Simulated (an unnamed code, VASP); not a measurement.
# Sr2MgAl3: VASP beside the unnamed code

```xyz
12
Lattice="6.3699 0.0000 0.0000 -3.1850 5.5165 0.0000 0.0000 0.0000 10.1400" Properties=species:S:1:pos:R:3 pbc="T T T"
Sr    0.0000    3.6777    0.6792
Sr    3.1850    1.8388    5.7492
Sr    0.0000    3.6777    4.3908
Sr    3.1850    1.8388    9.4608
Mg    0.0000    0.0000    0.0000
Mg    0.0000    0.0000    5.0700
Al    3.1850    3.5820    2.5350
Al   -1.5096    4.5492    7.6050
Al    1.6754    0.9673    2.5350
Al    0.0000    1.9345    7.6050
Al    4.6945    0.9673    2.5350
Al    1.5096    4.5492    7.6050
```

Alike in both runs: task electric field gradients; functional r2SCAN; k mesh 6 × 6 × 4; occupations fermi-dirac, width 0.05 eV; no spin polarisation.

|  | VASP | unnamed code |
| --- | --- | --- |
| version | VASP 6.6.1 | unnamed code |
| potentials or method | VASP PAW PBE potentials, release 64 (Sr_sv, Mg, Al) | plane-wave PAW, scalar-relativistic |
| plane-wave cutoff (eV) | 520 | 500 |
| valence electrons in the cell | 62 | 78 |

The unnamed code gave:

| Property | Result |
| --- | --- |
| pressure (GPa) | -5.2 |
| traceless stress, the component that is largest in VASP (GPa) | -0.29 |
| rms of the force components (eV/Å) | 0.011 |
| size of Vzz on the site where it differs most (V/Å²) | 0.2 |

Task: Estimate VASP's values.

Result: Pressure (GPa): -5.2; traceless stress, the component that is largest in VASP (GPa): -0.28; rms of the force components (eV/Å): 0.011; size of Vzz on the site where it differs most (V/Å²): 1.8.

VASP's potentials were made for PBE, not for r2SCAN. Atom by atom the forces differ by 0.000 eV/Å (rms over components). With one functional, cell and mesh, what is left measures potentials, basis and numerics. VASP's potentials hold 62 valence electrons a cell and the unnamed code's 78, so a difference there can come from the potentials and not from the codes.

How long it took:

|  | VASP | unnamed code |
| --- | --- | --- |
| wall time | not given | 31 s |
| run on | 1 core | 1 thread |
| processor | Intel Xeon 8259CL | Intel Xeon 6975P-C (Granite Rapids) |
| launch command | `mpirun -np 1 vasp_std > vasp.out` | `dft run input.yaml --threads 1 --pin off --max-ram 2560MiB --backend cpu --events-out ev --progress --plain --runs-dir out` |

Each time is that of a single run on a host shared with other jobs, which can slow it. A run may also have computed things that aren't shown. The unnamed code was a development build. These times show the scale of the cost.
